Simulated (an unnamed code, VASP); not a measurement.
Two plane-wave programs on GaO4

```
Ga O
1.0
    -2.39310    2.39310    2.39310
     2.39310   -2.39310    2.39310
     2.39310    2.39310   -2.39310
Ga O
1 4
Direct
  0.00000 0.00000 0.00000
  0.00000 0.00000 0.50000
  0.50000 0.00000 0.00000
  0.50000 0.50000 0.50000
  0.00000 0.50000 0.00000
```

Change from the starting cell: species swapped into the NiHg4 type (Im-3m, No. 229).

Alike in both runs: functional PBE; k mesh 6 × 6 × 6; occupations gaussian, width 0.1 eV; collinear spin.

The unnamed code relaxed the structure, and its values are those at the end. VASP's run is a single point on that final structure, the one shown.

|  | VASP | unnamed code |
| --- | --- | --- |
| version | VASP 6.6.1 | unnamed code |
| potentials or method | VASP PAW PBE potentials, release 64 (Ga_d, O) | scalar-relativistic, plane waves, PAW |
| plane-wave cutoff (eV) | 520 | 420 |
| valence electrons in the cell | 37 | 37 |

The unnamed code gave:

| Property | Result |
| --- | --- |
| gap on the k mesh at the Fermi level (eV) | none |
| pressure (GPa) | 0.1 |
| net moment per atom (μB) | 0.96 |
| size of the moment on the site where the two differ most (μB) | 1.13 |

**Question.** Estimate VASP's values.

**Answer.** gap on the k mesh at the Fermi level (eV): none; pressure (GPa): 0.5; net moment per atom (μB): 0.96; size of the moment on the site where the two differ most (μB): 1.05.

Site moments also hang on the region over which each program counts them. A gap of «none» marks a metal or a gap that the smearing closes. With one functional, cell and mesh, what is left measures potentials, basis and numerics.

Time and hardware:

|  | unnamed code | VASP |
| --- | --- | --- |
| wall time | 14 s | not given |
| run on | 1 thread | 1 core |
| processor | Arm Neoverse V2 | Intel Xeon 6975P-C (Granite Rapids) |
| launch command | `dft run input.yaml --threads 1 --pin off --max-ram 2560MiB --backend cpu --events-out ev --progress --plain --runs-dir out` | `mpirun -np 1 vasp_std > vasp.out` |

Each time is that of a single run on a host shared with other jobs, which can slow it. The unnamed code's time covers its whole relaxation, of 6 steps. The unnamed code was a development build. These times show the scale of the cost.
